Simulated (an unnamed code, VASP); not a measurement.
**B2P: VASP beside the unnamed code**

```xyz
6
Lattice="5.3168 0.0000 -0.0028 0.0000 3.1700 0.0000 -2.3511 0.0000 4.7636" Properties=species:S:1:pos:R:3 pbc="T T T"
B     3.5828    0.0000    0.2454
B    -1.6741    1.5850    4.4713
B     0.1739    0.0000    0.1082
B    -0.7657    0.0000    1.6484
P     0.3480    1.5850    4.5546
P    -0.8479    1.5850    2.6479
```

Alike in both runs: functional PBE; k mesh 8 × 12 × 8; occupations gaussian, width 0.1 eV; no spin polarisation.

The unnamed code relaxed the structure, and its values are those at the end. VASP's run is a single point on that final structure, the one shown.

```csv
,VASP,unnamed code
version,VASP 6.6.1,unnamed code
potentials or method,"VASP PAW PBE potentials, release 64 (B, P)","scalar-relativistic, plane waves, PAW"
plane-wave cutoff (eV),520,420
valence electrons in the cell,22,22
```

The unnamed code gave:

- gap on the k mesh at the Fermi level (eV): none
- pressure (GPa): 0.0
- rms of the force components (eV/Å): 0.004

Problem. What did VASP give for the same quantities?

Solution. gap on the k mesh at the Fermi level (eV): none; pressure (GPa): -0.2; rms of the force components (eV/Å): 0.015.

A gap of «none» marks a metal or a gap that the smearing closes.

Time and hardware:

|  | VASP | unnamed code |
| --- | --- | --- |
| wall time | not given | 229 s |
| run on | 1 core | 1 thread |
| processor | Intel Xeon Platinum 8259CL (Skylake/Cascade Lake) | Arm Neoverse V1 |
| launch command | `mpirun -np 1 vasp_std > vasp.out` | `dft run input.yaml --threads 1 --pin off --max-ram 2560MiB --backend cpu --events-out ev --progress --plain --runs-dir out` |

Each time is that of a single run on a host shared with other jobs, which can slow it. The unnamed code's time covers its whole relaxation, of 6 steps. The unnamed code was a development build.
